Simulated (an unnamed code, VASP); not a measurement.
**Two plane-wave programs on CdO**

POSCAR

```
CdO
1.0
    2.3059588850      2.3059588850      0.0000000000
   -2.3059588850      2.3059588850      0.0000000000
    0.0000000000      0.0000000000      4.6119177699
Cd O
2 2
Direct
    0.0000000000      0.0000000000      0.0000000000
    0.5000000000      0.5000000000      0.5000000000
    0.5000000000      0.5000000000      0.0000000000
    0.0000000000      0.0000000000      0.5000000000
```

INCAR.step1

```
SYSTEM = CdO
  ALGO = Normal
  EDIFF = 1E-5
  ENCUT = 660
  GGA = PE
  GGA_COMPAT = .FALSE.
  ISMEAR = 0
  LASPH = .TRUE.
  LCHARG = .FALSE.
  LREAL = .FALSE.
  LWAVE = .TRUE.
  NBANDS = 26
  NELM = 120
  PREC = Accurate
  SIGMA = 0.1
```

Contents of INCAR.step2:

```
SYSTEM = CdO
  ALGO = Normal
  EDIFF = 1E-6
  ENCUT = 660
  GGA_COMPAT = .FALSE.
  ISIF = 2
  ISMEAR = 0
  ISTART = 1
  LASPH = .TRUE.
  LCHARG = .TRUE.
  LELF = .TRUE.
  LMIXTAU = .TRUE.
  LREAL = .FALSE.
  LVHAR = .TRUE.
  LWAVE = .FALSE.
  METAGGA = R2SCAN
  NBANDS = 26
  NELM = 120
  PREC = Accurate
  SIGMA = 0.1
```

KPOINTS

```
k-points
0
G
  16 16 12
  0 0 0
```

Input for the unnamed code:

```yaml
crystal:
  lattice:
    - [2.305958885, 2.305958885, 0.0]
    - [-2.305958885, 2.305958885, 0.0]
    - [0.0, 0.0, 4.6119177699]
  atoms:
    - { symbol: Cd, position: [0.0, 0.0, 0.0] }
    - { symbol: Cd, position: [0.5, 0.5, 0.5] }
    - { symbol: O, position: [0.5, 0.5, 0.0] }
    - { symbol: O, position: [0.0, 0.0, 0.5] }
basis:
  ecutwfc: 500
kpoints:
  mp_grid: { grid: [16, 16, 12] }
hamiltonian:
  xc: r2scan
scf:
  occupations: { method: gaussian, width: 0.1 }
output:
  forces: true
  stress: true
  eigenvalues: true
```

Change from the starting cell: equal strain along all axes, cell held, atoms relaxed: -2.0 %.

Alike in both runs: task single point; functional r2SCAN; k mesh 16 × 16 × 12; occupations gaussian, width 0.1 eV; no spin polarisation.

|  | VASP | unnamed code |
| --- | --- | --- |
| version | VASP 6.6.1 | unnamed code |
| potentials or method | VASP PAW PBE potentials, release 64 (Cd, O) | scalar-relativistic, plane waves, PAW |
| plane-wave cutoff (eV) | 660 | 500 |
| valence electrons in the cell | 36 | 52 |

VASP gave:

```
gap on the k mesh at the Fermi level (eV) : 0.19
least direct gap on the mesh (eV)         : 1.79
pressure (GPa)                            : 12.5
```

Question: What did the unnamed code give for the same quantities?

Answer: gap on the k mesh at the Fermi level (eV): 0.23; least direct gap on the mesh (eV): 1.85; pressure (GPa): 10.4.

VASP's potentials were made for PBE, not for r2SCAN. VASP's potentials hold 36 valence electrons a cell and the unnamed code's 52, so a difference there can come from the potentials and not from the codes.

Run times:

|  | unnamed code | VASP |
| --- | --- | --- |
| wall time | 83 s | not given |
| run on | 1 thread | 1 core |
| processor | Arm Neoverse N1 | Intel Xeon 6975P-C (Granite Rapids) |
| launch command | `dft run input.yaml --threads 1 --pin off --max-ram 1331MiB --backend cpu --events-out ev --progress --plain --runs-dir out` | `mpirun -np 1 vasp_std > vasp.out` |

Each time is that of a single run on a shared host, so it is rough. A run may also have computed things that aren't shown. The unnamed code was a development build.
